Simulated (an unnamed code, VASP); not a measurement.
# ZnInO: VASP beside the unnamed code

```
Zn In O
1.0
     3.86982    0.00000    0.00000
     0.00000    3.86982    0.00000
     0.00000    0.00000    7.33851
Zn In O
2 2 2
Direct
  0.00000 0.00000 0.00000
  0.50000 0.50000 0.00000
  0.00000 0.50000 0.34808
  0.50000 0.00000 0.65192
  0.00000 0.50000 0.75864
  0.50000 0.00000 0.24136
```

Change from the starting cell: species swapped into the ErTiSi type (P4/nmm, No. 129).

Alike in both runs: task relaxation of cell and atoms; functional PBE; k mesh 4 × 4 × 4; occupations gaussian, width 0.1 eV; no spin polarisation.

|  | VASP | unnamed code |
| --- | --- | --- |
| version | VASP 6.6.1 | unnamed code |
| potentials or method | VASP PAW PBE potentials, release 64 (Zn, In_d, O) | scalar-relativistic, plane waves, PAW |
| plane-wave cutoff (eV) | 600 | 420 |
| valence electrons in the cell | 62 | 62 |

```csv
,VASP,unnamed code,unnamed code less VASP
"gap on the k mesh at the Fermi level, each at its own relaxed structure (eV)",none,none,-
relaxed volume (Å³/atom),20.98,20.95,-0.022
relaxed length of the cell vector where the two differ most in proportion (Å),8.448,8.528,+0.0807
```

A gap of «none» marks a metal or a gap that the smearing closes.

The k mesh is coarse, so the values compare programs but aren't converged.

How long it took:

|  | VASP | unnamed code |
| --- | --- | --- |
| wall time | not given | 169 s |
| run on | 1 core | 1 thread |
| processor | AMD EPYC 9R45 (Zen 5) | Intel Xeon at 2.5 GHz (Skylake/Cascade Lake) |
| launch command | `mpirun -np 1 vasp_std > vasp.out` | `dft run input.yaml --threads 1 --pin off --max-ram 2560MiB --backend cpu --events-out ev --progress --plain --runs-dir out` |

Each time is that of a single run on a host shared with other jobs, which can slow it. The unnamed code's time covers its whole relaxation, of 14 steps. The unnamed code was a development build.
